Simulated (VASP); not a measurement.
Input of a VASP 6.6.1 run:

The input POSCAR:

```
Ge
1.0
    5.6600000000      0.0000000000      0.0000000000
    0.0000000000      5.6600000000      0.0000000000
    0.0000000000      0.0000000000      5.6600000000
Ge
8
Direct
    0.0000000000      0.0000000000      0.0000000000
    0.0000000000      0.5000000000      0.5000000000
    0.5000000000      0.0000000000      0.5000000000
    0.5000000000      0.5000000000      0.0000000000
    0.2500000000      0.2500000000      0.2500000000
    0.2500000000      0.7500000000      0.7500000000
    0.7500000000      0.2500000000      0.7500000000
    0.7500000000      0.7500000000      0.2500000000
```

Contents of INCAR.step1:

```
PREC     = Accurate       # precision mode
ENCUT    = 410            # plane-wave cutoff, eV
EDIFF    = 1E-6           # SCF threshold, eV
ISMEAR   = -1             # smearing method
SIGMA    = 0.01           # smearing width, eV
LREAL    = F              # projectors in reciprocal space
LASPH    = T              # aspherical terms in the spheres
NELM     = 200            # most SCF steps
ALGO     = Normal         # electronic algorithm
ISIF     = 2              # what is computed and relaxed
LWAVE    = F              # write WAVECAR
LCHARG   = T              # write CHGCAR
ISPIN    = 2              # spin polarisation
MAGMOM   = 0 0 0 0 0.5 0.5 0.5 0.5 # initial moments
GGA      = PE             # functional
NELECT   = 113.0        
NBANDS   = 70             # bands
GGA_COMPAT= F            
NEDOS    = 2001           # points of the DOS
LORBIT   = 11             # projections on sites
```

File INCAR.step2:

```
PREC     = Accurate       # precision mode
ENCUT    = 410            # plane-wave cutoff, eV
EDIFF    = 1E-6           # SCF threshold, eV
ISMEAR   = 0              # smearing method
SIGMA    = 0.01           # smearing width, eV
LREAL    = F              # projectors in reciprocal space
LASPH    = T              # aspherical terms in the spheres
NELM     = 200            # most SCF steps
ALGO     = Normal         # electronic algorithm
ISIF     = 2              # what is computed and relaxed
LWAVE    = F              # write WAVECAR
LCHARG   = F              # write CHGCAR
ISPIN    = 2              # spin polarisation
MAGMOM   = 0 0 0 0 0.5 0.5 0.5 0.5 # initial moments
LORBIT   = 11             # projections on sites
GGA      = PE             # functional
NEDOS    = 2001           # points of the DOS
ICHARG   = 11             # starting density
NELECT   = 113.0        
GGA_COMPAT= F
```

KPOINTS

```
regular mesh
0
Gamma
  1 1 1
```

Potentials or basis: VASP PAW PBE potentials, release 64 (Ge_d).

Launch:

```console
$ cat potpaw_PBE.64/Ge_d/POTCAR > POTCAR
$ cp INCAR.step1 INCAR
$ mpirun -np 1 vasp_std > vasp.out
$ cp INCAR.step2 INCAR
$ mpirun -np 1 vasp_std > vasp.out
```

Task: Estimate the site moments.

Result: Ge +0.11 μB.

Task: Predict the net moment.

Result: 1.00 μB per cell.

Caveat: the k points lie up to 1.11 Å⁻¹ apart, too coarse for converged energies, forces and pressures; the cell carries a net charge on a neutralising background, which shifts energy and pressure.

Timing: the VASP run behind this (8 atoms in its input) took 1.7 min (wall time) on one MPI rank of Intel Xeon 8481C. The host was shared with other jobs, which can slow a run.
